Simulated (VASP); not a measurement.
Input of a VASP 6.6.1 run:

The input INCAR:

```
PREC = Accurate ; ENCUT = 530
EDIFF = 1E-6 ; ISMEAR = 0
SIGMA = 0.1 ; LREAL = False
LASPH = True ; NELM = 300
ALGO = All ; ISIF = 2
LWAVE = False ; LCHARG = False
ISPIN = 2 ; MAGMOM = 2 2 2
LORBIT = 11 ; LMAXMIX = 4
GGA = PE ; NBANDS = 30
GGA_COMPAT = False ; ISEARCH = 1
KPAR = 4
```

The input KPOINTS:

```
Automatic mesh
0
Gamma
  6 6 6
```

The input POSCAR:

```
V
1.0
    4.4991650026      0.0000000000      0.0000000000
   -2.2495825013      3.8963911880      0.0000000000
    0.0000000000      0.0000000000      2.7581837624
V
3
Direct
    0.0000000000      0.0000000000      0.0000000000
    0.3333333333      0.6666666667      0.5000000000
    0.6666666667      0.3333333333      0.5000000000
```

Potentials or basis: VASP PAW PBE potentials, release 64 (V_sv).

The run is started by

```bash
$ cat potpaw_PBE.64/V_sv/POTCAR > POTCAR
$ mpirun -np 4 vasp_std > vasp.out
```

Question: What does it give for the net moment?

Answer: 0.97 μB per cell.

Question: Predict the pressure.

Answer: -18.1 GPa.

Question: Predict the site moments.

Answer: V +1.22, -0.20 (each value once) μB.

Stress tensor (GPa, compression positive):
```
-13.12   0.00   0.00
  0.00 -13.12   0.00
  0.00   0.00 -28.12
```

Caveat: the k points lie up to 0.38 Å⁻¹ apart, too coarse for converged energies and pressures of a metal.

Time and hardware: the PBE single point behind this (3 atoms in its input) took 68 s on 4 MPI ranks of Intel Xeon Platinum 8488C (Sapphire Rapids). The host was shared with other jobs, which can slow a run.
